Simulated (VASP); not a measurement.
Wanted: the native input for a VASP 6.6.1 run.

| Property | Result |
| --- | --- |
| Task | single point |
| Functional | PBE |
| Potentials or basis | VASP PAW PBE potentials, release 64 (Sc_sv, Nb_sv, O) |
| Cutoff | 520 eV |
| k mesh | 6 × 6 × 4 |
| Occupations | gaussian, width 0.1 eV |
| Spin | collinear spin |
| Starting moments | [0.29, 0.29, 0.76, -0.56, -0.01, -0.01] μB |
| Dipole correction | no |
| Further INCAR settings | ALGO = Normal; EDIFF = 1e-06; NBANDS = 42 |

The structure of Sc3NbO2 lies in POSCAR:

```
Sc3NbO2
1.0
    4.2134038100      0.0000000000      0.0000000000
   -2.1067019000      3.6489147300      0.0000000000
    0.0000000000      0.0000000000      6.6537964900
Sc Nb O
3 1 2
Direct
    0.6666666700      0.3333333300      0.3509370700
    0.3333333300      0.6666666700      0.6490629300
    0.0000000000      0.0000000000      0.5000000000
    0.0000000000      0.0000000000      0.0000000000
    0.6666666700      0.3333333300      0.7525866000
    0.3333333300      0.6666666700      0.2474134000
```

The cell was generated, and may not be a known phase.

One way to write it, as run:

INCAR

```
PREC = Accurate
ENCUT = 520
EDIFF = 1E-6
ISMEAR = 0
SIGMA = 0.1
LREAL = F
LASPH = T
NELM = 150
ALGO = Normal
ISIF = 2
LWAVE = F
LCHARG = T
ISPIN = 2
MAGMOM = 0.29 0.29 0.76 -0.56 -0.01 -0.01
LORBIT = 11
LMAXMIX = 4
GGA = PE
LELF = T
LVHAR = T
NBANDS = 42
```

KPOINTS

```
Automatic mesh
0
Gamma
  6 6 4
```

Potentials or basis: VASP PAW PBE potentials, release 64 (Sc_sv, Nb_sv, O).

Run with:

```bash
$ cat potpaw_PBE.64/Sc_sv/POTCAR potpaw_PBE.64/Nb_sv/POTCAR potpaw_PBE.64/O/POTCAR > POTCAR
$ mpirun -np 1 vasp_std > vasp.out
```

Results of the run:

The pressure is -5.9 GPa. The largest force is 3.086 eV/Å, the net moment is 1.07 μB per cell and the site moments are Sc +0.35, +0.87 (each value once); Nb -0.50; O -0.01 μB. The valence electrons inside the program's atomic spheres are Sc 9.62, 9.98 (each value once); Nb 10.46; O 4.80.

Caveat: the stress differs along the axes, from -14 to -2 GPa; forces of over 1 eV/Å act on the atoms, so gaps and moduli don't describe the material at rest.

Wall time 5.5 min on 1 thread of Intel(R) Xeon(R) 6975P-C (Granite Rapids) (shared host), peak memory 0.35 GiB.
